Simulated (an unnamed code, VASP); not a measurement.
**One calculation of As3I, two programs**

```
As I
1.0
     4.91085    0.00000    0.00000
     0.00000    4.91085    0.00000
     0.00000    0.00000    3.70004
As I
3 1
Direct
  0.00000 0.50000 0.50000
  0.50000 0.00000 0.50000
  0.50000 0.50000 0.00000
  0.00000 0.00000 0.00000
```

Alike in both runs: functional PBE; k mesh 4 × 4 × 4; occupations gaussian, width 0.1 eV; no spin polarisation.

The unnamed code relaxed the structure, and its values are those at the end. VASP's run is a single point on that final structure, the one shown.

|  | VASP | unnamed code |
| --- | --- | --- |
| version | VASP 6.6.1 | unnamed code |
| potentials or method | VASP PAW PBE potentials, release 64 (As, I) | scalar-relativistic, plane waves, PAW |
| plane-wave cutoff (eV) | 520 | 420 |
| valence electrons in the cell | 22 | 62 |

```tsv
	VASP	unnamed code	unnamed code less VASP
gap on the k mesh at the Fermi level (eV)	none	none	-
pressure (GPa)	-0.1	0.0	+0.03
```

A gap of «none» marks a metal or a gap that the smearing closes. VASP's potentials hold 22 valence electrons a cell and the unnamed code's 62, so a difference there can come from the potentials and not from the codes.

The k mesh is coarse, so the values compare programs but aren't converged. Neither program's run includes spin-orbit coupling.

Run times:

- unnamed code: 43 s of wall time on 1 thread of an Arm Neoverse V1, started by `dft run input.yaml --threads 1 --pin off --max-ram 2560MiB --backend cpu --events-out ev --progress --plain --runs-dir out`.

Each run was timed once on a shared host, so it is rough. The unnamed code's time covers its whole relaxation, of 10 steps. The unnamed code was a development build.
